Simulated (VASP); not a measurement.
# As3P2 (P-3m1) in VASP: a series of runs

As3P2 is run at these levels: PBE; tasks: single point, relaxation of cell and atoms.

Program: VASP 6.6.1. These are calculated values, not measurements. Logs are shortened: lines on timing, memory, paths and dates and some standing lists are left out, and cuts for length are marked.

**1. The cell of the first run**

The structure is trigonal, space group P-3m1 (No. 164). The conventional cell has a = 4.327 Å, b = 4.327 Å, c = 6.110 Å, α = 90.00°, β = 90.00°, γ = 120.00°. Within 3.5 Å of P (site symmetry 3m) lie 8 As at 2.52 to 3.40 Å. Within 3.9 Å of As (site symmetry -3m) lie 6 P at 2.93 Å and 6 As at 3.12 Å. As (site symmetry 3m) has 5 P at 2.52 to 3.40 Å and 6 As at 3.12 to 3.46 Å within 3.5 Å.

**2. Single point, PBE**

INCAR

```
  PREC = Accurate
  ENCUT = 520
  EDIFF = 1E-6
  ISMEAR = 0
  SIGMA = 0.1
  LREAL = False
  LASPH = True
  NELM = 100
  ALGO = Fast
  ISIF = 2
  LWAVE = False
  LCHARG = True
  GGA = PE
  LELF = True
  LVHAR = True
  NBANDS = 20
```

KPOINTS

```
Automatic mesh
0
Gamma
  6 6 4
```

POSCAR

```
As3P2
1.0
    4.3274252789      0.0000000000      0.0000000000
   -2.1637126395      3.7476602245      0.0000000000
    0.0000000000      0.0000000000      6.1102649163
P As
2 3
Direct
    0.3333333333      0.6666666667      0.2518183481
    0.6666666667      0.3333333333      0.7481816519
    0.0000000000      0.0000000000      0.0000000000
    0.3333333333      0.6666666667      0.6953683118
    0.6666666667      0.3333333333      0.3046316882
```

Potentials or basis: VASP PAW PBE potentials, release 64 (P, As).

Command:

```
cat potpaw_PBE.64/P/POTCAR potpaw_PBE.64/As/POTCAR > POTCAR
mpirun -np 1 vasp_std > vasp.out
```

OUTCAR:

```text
PREC = Accurate
   ENCUT = 520
   EDIFF = 1E-6
   ISMEAR = 0
   LREAL = False
   LASPH = True
   NELM = 100
   ISIF = 2
   GGA = PE

 ion  position               nearest neighbor table
   1  0.333  0.667  0.252-   5 2.52   5 2.52   5 2.52   4 2.71   3 2.93   3 2.93   3 2.93
   2  0.667  0.333  0.748-   4 2.52   4 2.52   4 2.52   5 2.71   3 2.93   3 2.93   3 2.93
   3  0.000  0.000  0.000-   1 2.93   2 2.93   2 2.93   1 2.93   2 2.93   1 2.93
   4  0.333  0.667  0.695-   2 2.52   2 2.52   2 2.52   1 2.71
   5  0.667  0.333  0.305-   1 2.52   1 2.52   1 2.52   2 2.71

  LATTYP: Found a hexagonal cell.
 ALAT       =     4.3274252789
 C/A-ratio  =     1.4119862326

  Lattice vectors:

 A1 = (   4.3274252789,   0.0000000000,   0.0000000000)
 A2 = (  -2.1637126395,   3.7476602245,   0.0000000000)
 A3 = (   0.0000000000,   0.0000000000,   6.1102649163)

Analysis of symmetry for initial positions (statically):
=====================================================================
 Subroutine PRICEL returns:
 Original cell was already a primitive cell.

 Routine SETGRP: Setting up the symmetry group for a
 hexagonal supercell.

 Subroutine GETGRP returns: Found 12 space group operations
 (whereof 12 operations were pure point group operations)
 out of a pool of 24 trial point group operations.

The static configuration has the point symmetry D_3d.

Analysis of symmetry for dynamics (positions and initial velocities):
=====================================================================
 Subroutine PRICEL returns:
 Original cell was already a primitive cell.

 Routine SETGRP: Setting up the symmetry group for a
 hexagonal supercell.

 Subroutine GETGRP returns: Found 12 space group operations
 (whereof 12 operations were pure point group operations)
 out of a pool of 24 trial point group operations.

The dynamic configuration has the point symmetry D_3d.

 Subroutine INISYM returns: Found 12 space group operations
 (whereof 12 operations are pure point group operations),
 and found     1 'primitive' translations

----------------------------------------------------------------------------------------

                                     Primitive cell

  volume of cell :      99.0946

  direct lattice vectors                    reciprocal lattice vectors
     4.327425279  0.000000000  0.000000000     0.231084290  0.133416577  0.000000000
    -2.163712639  3.747660225  0.000000000     0.000000000  0.266833155  0.000000000
     0.000000000  0.000000000  6.110264916     0.000000000  0.000000000  0.163659025

  length of vectors
     4.327425279  4.327425279  6.110264916     0.266833155  0.266833155  0.163659025

  position of ions in fractional coordinates (direct lattice)
     0.333333333  0.666666667  0.251818348
     0.666666667  0.333333333  0.748181652
     0.000000000  0.000000000  0.000000000
     0.333333333  0.666666667  0.695368312
     0.666666667  0.333333333  0.304631688

  ion indices of the primitive-cell ions
   primitive index   ion index
                 1           1
                 2           2
                 3           3
                 4           4
                 5           5

----------------------------------------------------------------------------------------

 KPOINTS: Automatic mesh

Automatic generation of k-mesh.
 Grid dimensions read from file:
 generate k-points for:    6    6    4

 Generating k-lattice:

  Cartesian coordinates                     Fractional coordinates (reciprocal lattice)
     0.038514048  0.022236096  0.000000000     0.166666667 -0.000000000  0.000000000
     0.000000000  0.044472192  0.000000000     0.000000000  0.166666667  0.000000000
     0.000000000  0.000000000  0.040914756     0.000000000  0.000000000  0.250000000

  Length of vectors
     0.044472192  0.044472192  0.040914756

  Shift w.r.t. Gamma in fractional coordinates (k-lattice)
     0.000000000  0.000000000  0.000000000

 Subroutine IBZKPT returns following result:
 ===========================================

 Found     24 irreducible k-points:

 Following reciprocal coordinates:
            Coordinates               Weight
  0.000000  0.000000  0.000000      1.000000
  0.166667  0.000000  0.000000      6.000000
  0.333333  0.000000  0.000000      6.000000
  0.500000  0.000000  0.000000      3.000000
  0.166667  0.166667  0.000000      6.000000
  0.333333  0.166667  0.000000     12.000000
[... 16 lines left out ...]
  0.333333  0.166667  0.500000     12.000000
  0.333333  0.333333  0.500000      2.000000
   k-points           NKPTS =     24   k-points in BZ     NKDIM =     24   number of bands    NBANDS=     20
   number of dos      NEDOS =    301   number of ions     NIONS =      5
   total plane-waves  NPLWV =  49152
   dimension x,y,z NGX =    32 NGY =   32 NGZ =   48
   dimension x,y,z NGXF=    64 NGYF=   64 NGZF=   96
   ions per type =               2   3
   NGX,Y,Z   is equivalent  to a cutoff of  12.29, 12.29, 13.06 a.u.
   NGXF,Y,Z  is equivalent  to a cutoff of  24.59, 24.59, 26.12 a.u.
 SYSTEM =  unknown system
   PREC   = accura    normal or accurate (medium, high low for compatibility)
   ISTART =      0    job   : 0-new  1-cont  2-samecut
   ICHARG =      2    charge: 1-file 2-atom 10-const
   ISPIN  =      1    spin polarized calculation?
   LNONCOLLINEAR =      F non collinear calculations
   LSORBIT =      F    spin-orbit coupling
   LASPH  =      T    aspherical Exc in radial PAW
   ENCUT  =  520.0 eV  38.22 Ry    6.18 a.u.   8.05  8.05 11.36*2*pi/ulx,y,z
   NELM   =    100;   NELMIN=  2; NELMDL= -5     # of ELM steps
   EDIFF  = 0.1E-05   stopping-criterion for ELM
   LREAL  =      F    real-space projection
   EDIFFG = 0.1E-04   stopping-criterion for IOM
   NSW    =      0    number of steps for IOM
   IBRION =     -1    ionic relax: 0-MD 1-quasi-New 2-CG
   NFREE  =      0    steps in history (QN), initial steepest desc. (CG)
   ISIF   =      2    stress and relaxation
   ISYM   =      2    0-nonsym 1-usesym 2-fastsym
   POTIM  = 0.5000    time-step for ionic-motion
   TEBEG  =    0.0;   TEEND  =   0.0 temperature during run
   PSTRESS=    0.0 pullay stress
   NELECT =      25.0000    total number of electrons
   NUPDOWN=      -1.0000    fix difference up-down
   EMIN   =  10.00;   EMAX   =-10.00  energy-range for DOS
   EFERMI =   0.00;   METHOD = LEGACY
   ISMEAR =     0;   SIGMA  =   0.10  broadening in eV -4-tet -1-fermi 0-gaus
   EFERMI_NEDOS =   21; number of points for ismear=-14 and -15
   IALGO  =     68    algorithm
   IMIX   =      4    mixing-type and parameters
     AMIX     =   0.40;   BMIX     =  1.00
     AMIX_MAG =   1.60;   BMIX_MAG =  1.00
  volume/ion in A,a.u.               =      19.82       133.74
  Fermi-wavevector in a.u.,A,eV,Ry     =   1.034439  1.954806 14.559106  1.070064
  Thomas-Fermi vector in A             =   2.168734
   LORBIT       =      0    0 simple, 1 ext, 2 COOP (PROOUT), +10 PAW based schemes
   GGA     = PE    functional components
   LHFCALC =     F    Hartree Fock is set to
   AEXX    =    0.0000 exact exchange contribution
   IVDW    =     0    specifies the selected vdW correction
   LEPSILON=     F    determine dielectric tensor
   LRPA    =     F    only Hartree local field effects (RPA)
 non-spin polarized calculation
 RMM-DIIS sequential band-by-band and
 Gauss-broadening in eV      SIGMA  =   0.10
  energy-cutoff  :      520.00
  volume of cell :       99.09
 maximum number of plane-waves:      2688
   NGX = 17   NGY = 17   NGZ = 23

 number of electron      25.0000001 magnetization

 Free energy of the ion-electron system (eV)
  ---------------------------------------------------
  ext. energy  EPLUGINS =         0.00000000
  ---------------------------------------------------
  free energy    TOTEN  =       -22.33184844 eV

  energy without entropy =      -22.32619719  energy(sigma->0) =      -22.32902281

 E-fermi :   6.0744     XC(G=0): -10.1790

 val. band max:        6.0606118372   @ k =   0.0000   0.0000   0.5000
 cond. band min:       6.1217677610   @ k =   0.0000   0.0000   0.2500
 fundamental gap:      0.0611559238
 Fermi energy:         6.0744331672

 k-point     1 :       0.0000    0.0000    0.0000
  band No.  band energies     occupation
      1      -8.8813      2.00000
      2      -6.5100      2.00000
      3      -4.2954      2.00000
      4      -1.4354      2.00000
      5       0.6812      2.00000
      6       1.5580      2.00000
[... 12 lines left out ...]
     19       8.8597      0.00000
     20       9.7394      0.00000

 k-point     2 :       0.1667    0.0000    0.0000
  band No.  band energies     occupation
      1      -8.6229      2.00000
      2      -6.2706      2.00000
      3      -4.2633      2.00000
      4      -2.5631      2.00000
      5      -0.5389      2.00000
      6       0.9740      2.00000
[... 12 lines left out ...]
     19       9.5112      0.00000
     20       9.9710      0.00000

 k-point     3 :       0.3333    0.0000    0.0000
  band No.  band energies     occupation
      1      -7.8704      2.00000
      2      -5.6092      2.00000
      3      -4.8612      2.00000
      4      -3.6480      2.00000
      5      -2.2931      2.00000
      6       0.2606      2.00000
[... 12 lines left out ...]
     19       9.9611      0.00000
     20      10.8398      0.00000

 k-point     4 :       0.5000    0.0000    0.0000
  band No.  band energies     occupation
      1      -6.9966      2.00000
      2      -6.0768      2.00000
      3      -4.9310      2.00000
      4      -3.6121      2.00000
      5      -3.3910      2.00000
      6       0.0645      2.00000
[... 12 lines left out ...]
     19      10.4112      0.00000
     20      10.9758      0.00000

 k-point     5 :       0.1667    0.1667    0.0000
  band No.  band energies     occupation
      1      -8.1149      2.00000
      2      -5.8118      2.00000
      3      -4.3089      2.00000
      4      -3.8341      2.00000
      5      -1.8242      2.00000
      6      -0.0907      2.00000
[... 12 lines left out ...]
     19      10.0109      0.00000
     20      10.5803      0.00000

 k-point     6 :       0.3333    0.1667    0.0000
  band No.  band energies     occupation
      1      -7.1674      2.00000
      2      -5.5501      2.00000
      3      -4.9586      2.00000
      4      -4.2707      2.00000
      5      -3.1941      2.00000
      6      -0.0167      2.00000
[... 12 lines left out ...]
     19      10.2274      0.00000
     20      10.7576      0.00000

 k-point     7 :       0.3333    0.3333    0.0000
  band No.  band energies     occupation
      1      -6.1945      2.00000
      2      -6.1945      2.00000
      3      -4.9981      2.00000
      4      -4.0989      2.00000
      5      -4.0989      2.00000
      6       0.3282      2.00000
[... 12 lines left out ...]
     19       8.8723      0.00000
     20      11.9816      0.00000
[... 277 lines left out ...]
 k-point    20 :       0.3333    0.0000    0.5000
  band No.  band energies     occupation
      1      -7.2044      2.00000
      2      -6.9717      2.00000
      3      -4.1593      2.00000
      4      -3.8669      2.00000
      5      -2.2803      2.00000
      6       1.0193      2.00000
[... 12 lines left out ...]
     19       9.6595      0.00000
     20       9.8754      0.00000

 k-point    21 :       0.5000    0.0000    0.5000
  band No.  band energies     occupation
      1      -6.5822      2.00000
      2      -5.7848      2.00000
      3      -5.5927      2.00000
      4      -4.9423      2.00000
      5      -2.4900      2.00000
      6       0.7705      2.00000
[... 12 lines left out ...]
     19      10.3185      0.00000
     20      11.0181      0.00000

 k-point    22 :       0.1667    0.1667    0.5000
  band No.  band energies     occupation
      1      -7.4103      2.00000
      2      -7.2351      2.00000
      3      -3.6699      2.00000
      4      -3.2476      2.00000
      5      -2.5479      2.00000
      6       0.6099      2.00000
[... 12 lines left out ...]
     19       8.9278      0.00000
     20      10.6388      0.00000

 k-point    23 :       0.3333    0.1667    0.5000
  band No.  band energies     occupation
      1      -6.6254      2.00000
      2      -6.1971      2.00000
      3      -4.8968      2.00000
      4      -4.6355      2.00000
      5      -3.3552      2.00000
      6      -0.0759      2.00000
[... 12 lines left out ...]
     19      10.7486      0.00000
     20      11.0109      0.00000

 k-point    24 :       0.3333    0.3333    0.5000
  band No.  band energies     occupation
      1      -5.8102      2.00000
      2      -5.8102      2.00000
      3      -4.9390      2.00000
      4      -4.8852      2.00000
      5      -4.8852      2.00000
      6      -0.6490      2.00000
[... 12 lines left out ...]
     19      10.7729      0.00000
     20      11.1774      0.00000

------------------------ aborting loop because EDIFF is reached ----------------------------------------

  FORCE on cell =-STRESS in cart. coord.  units (eV):
  Direction    XX          YY          ZZ          XY          YZ          ZX
  --------------------------------------------------------------------------------------
  -------------------------------------------------------------------------------------
  Total        0.1720041      0.1720041     -0.0454819     -0.0000000     -0.0000000     -0.0000000
  in kB        2.7809915      2.7809915     -0.7353591     -0.0000000     -0.0000000     -0.0000000
  external PRESSURE =       1.6088746 kB  Pullay stress =       0.0000000 kB

 VOLUME and BASIS-vectors are now :
 -----------------------------------------------------------------------------
  energy-cutoff  :      520.00
  volume of cell :       99.09
      direct lattice vectors                 reciprocal lattice vectors
     4.327425279  0.000000000  0.000000000     0.231084290  0.133416577  0.000000000
    -2.163712639  3.747660225  0.000000000     0.000000000  0.266833155  0.000000000
     0.000000000  0.000000000  6.110264916     0.000000000  0.000000000  0.163659025

 POSITION                                       TOTAL-FORCE (eV/Angst)
 -----------------------------------------------------------------------------------
     -0.00000      2.49844      1.53868        -0.000000     -0.000000      0.019966
      2.16371      1.24922      4.57159        -0.000000      0.000000     -0.019966
      0.00000      0.00000      0.00000        -0.000000      0.000000      0.000000
     -0.00000      2.49844      4.24888         0.000000      0.000000     -0.030128
      2.16371      1.24922      1.86138         0.000000      0.000000      0.030128
 -----------------------------------------------------------------------------------
    total drift:                               -0.000000      0.000000     -0.000000

  FREE ENERGIE OF THE ION-ELECTRON SYSTEM (eV)
  ---------------------------------------------------
  free  energy   TOTEN  =       -22.3318484384 eV

  energy  without entropy=      -22.3261971856  energy(sigma->0) =      -22.32902281
```

It took 73 s on 1 thread of Oxide Virtual Turin-like, shared host; peak memory 0.19 GiB.

Results:

- Free energy: -22.3318 eV
- Pressure: 0.2 GPa
- Largest force: 0.030 eV/Å
- Band gap on the k mesh: zero (an odd number of electrons rules out a gap without spin polarisation)

Forces on the atoms (eV/Å):
```
P    0.000  0.000  0.020
P    0.000  0.000 -0.020
As   0.000  0.000  0.000
As   0.000  0.000 -0.030
As   0.000  0.000  0.030
```

Stress tensor (GPa, compression positive):
```
 0.28  0.00  0.00
 0.00  0.28  0.00
 0.00  0.00 -0.07
```

Levels at points of the mesh, in eV from the Fermi level:
```tsv
k point	band 9	band 10	band 11	band 12	band 13	band 14	band 15	band 16
(0.00, 0.00, 0.00)	-3.08	-3.08	-2.45	-2.45	-1.18	-0.53	0.99	0.99
(0.50, 0.00, 0.00)	-3.43	-2.98	-1.89	-0.48	1.97	2.09	2.25	2.92
(0.00, 0.00, 0.50)	-3.55	-3.55	-2.32	-2.32	-1.51	-0.01	-0.01	0.59
(0.50, 0.00, 0.50)	-3.25	-3.03	-1.39	-0.98	0.69	1.12	1.58	3.15
```

Caveat: an odd number of electrons without spin polarisation forces a metal; a magnetic or distorted state may lie lower.

(Continued in part 2 of 2.)

The gap in the log of VASP goes by the Fermi energy; the results here count the filled bands.